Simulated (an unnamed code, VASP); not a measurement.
# One calculation of MgSe, two programs

Contents of INCAR:

```
PREC = Accurate
ENCUT = 600
EDIFF = 1E-6
ISMEAR = 0
SIGMA = 0.1
LREAL = F
LASPH = T
NELM = 120
ALGO = Normal
ISIF = 2
LWAVE = F
LCHARG = F
GGA = CA
NBANDS = 11
GGA_COMPAT = F
```

File KPOINTS:

```
regular mesh
0
Gamma
  6 6 6
```

POSCAR

```
MgSe
1.0
    0.0000000000      2.9689276900      2.9689276900
    2.9689276900      0.0000000000      2.9689276900
    2.9689276900      2.9689276900      0.0000000000
Mg Se
1 1
Direct
    0.0000000000      0.0000000000      0.0000000000
    0.2500000000      0.2500000000      0.2500000000
```

Input for the unnamed code:

```yaml
crystal:
  lattice:
    - [0.0, 2.96892769, 2.96892769]
    - [2.96892769, 0.0, 2.96892769]
    - [2.96892769, 2.96892769, 0.0]
  atoms:
    - { symbol: Mg, position: [0.0, 0.0, 0.0] }
    - { symbol: Se, position: [0.25, 0.25, 0.25] }
basis:
  ecutwfc: 420
kpoints:
  mp_grid: { grid: [6, 6, 6] }
hamiltonian:
  xc: lda
scf:
  occupations: { method: gaussian, width: 0.1 }
output:
  forces: true
  stress: true
  eigenvalues: true
```

Alike in both runs: task single point; functional LDA; k mesh 6 × 6 × 6; occupations gaussian, width 0.1 eV; no spin polarisation.

|  | VASP | unnamed code |
| --- | --- | --- |
| version | VASP 6.6.1 | unnamed code |
| potentials or method | VASP PAW LDA potentials, release 64 (Mg, Se), cutoff 600 eV | scalar-relativistic, plane waves, PAW |
| valence electrons in the cell | 8 | 26 |

```csv
,VASP,unnamed code,unnamed code less VASP
gap on the k mesh at the Fermi level (eV),2.42,2.40,-0.018
least direct gap on the mesh (eV),2.42,2.40,-0.018
pressure (GPa),-1.7,-1.6,+0.15
```

LDA's correlation is that of Perdew and Zunger in VASP and of Perdew and Wang (1992) in the unnamed code. VASP's potentials hold 8 valence electrons a cell and the unnamed code's 26, so a difference there can come from the potentials and not from the codes.

Run times:

|  | unnamed code | VASP |
| --- | --- | --- |
| wall time | 0.8 s | not given |
| run on | 4 threads | 1 core |
| processor | Intel Xeon at 2.7 GHz | AMD EPYC 7R13 |
| launch command | `dft run input.yaml --threads 4 --pin off --max-ram 8192MiB --backend cpu --events-out ev --progress --plain --runs-dir out` | `mpirun -np 1 vasp_std > vasp.out` |

Each run was timed once on a shared host, so it is rough. A time includes anything else that the run computed. The unnamed code was a development build.
